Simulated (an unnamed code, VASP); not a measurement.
## Zr5AlN6 in VASP and in the unnamed code

```xyz
12
Lattice="3.1461 0.0000 0.0000 -1.5731 2.7246 0.0000 0.0000 0.0000 16.3922" Properties=species:S:1:pos:R:3 pbc="T T T"
Zr    0.0000    1.8164    0.0000
Zr    0.0000    1.8164    5.5243
Zr    0.0000    1.8164   10.8679
Zr    1.5731    0.9082    2.7857
Zr    1.5731    0.9082   13.6065
Al    1.5731    0.9082    8.1961
N     0.0000    0.0000   15.0056
N     0.0000    0.0000    4.1539
N     0.0000    0.0000    9.4459
N     0.0000    0.0000    1.3865
N     0.0000    0.0000    6.9462
N     0.0000    0.0000   12.2382
```

Alike in both runs: functional PBE; k mesh 6 × 6 × 1; occupations gaussian, width 0.1 eV; no spin polarisation.

The unnamed code relaxed the structure, and its values are those at the end. VASP's run is a single point on that final structure, the one shown.

```csv
,VASP,unnamed code
version,VASP 6.6.1,unnamed code
potentials or method,"VASP PAW PBE potentials, release 64 (Zr_sv, Al, N)","scalar-relativistic, plane waves, PAW"
plane-wave cutoff (eV),520,420
valence electrons in the cell,93,93
```

|  | VASP | unnamed code | unnamed code less VASP |
| --- | --- | --- | --- |
| gap on the k mesh at the Fermi level (eV) | none | none | - |
| pressure (GPa) | -0.1 | -0.3 | -0.20 |
| rms of the force components (eV/Å) | 0.004 | 0.001 | -0.0034 |

A gap of «none» marks a metal or a gap that the smearing closes. The functional is the same, so the differences come from potentials, cutoffs and numerics.

The k mesh is coarse, so the values compare programs but aren't converged.

Time and hardware:

|  | VASP | unnamed code |
| --- | --- | --- |
| wall time | not given | 76 s |
| run on | 1 core | 1 thread |
| processor | Intel Xeon 6975P-C (Granite Rapids) | Intel Xeon at 2.5 GHz (Skylake/Cascade Lake) |
| launch command | `mpirun -np 1 vasp_std > vasp.out` | `dft run input.yaml --threads 1 --pin off --max-ram 2560MiB --backend cpu --events-out ev --progress --plain --runs-dir out` |

Each run was timed once on a shared host, so it is rough. The unnamed code's time covers its whole relaxation, of 7 steps. The unnamed code was a development build.
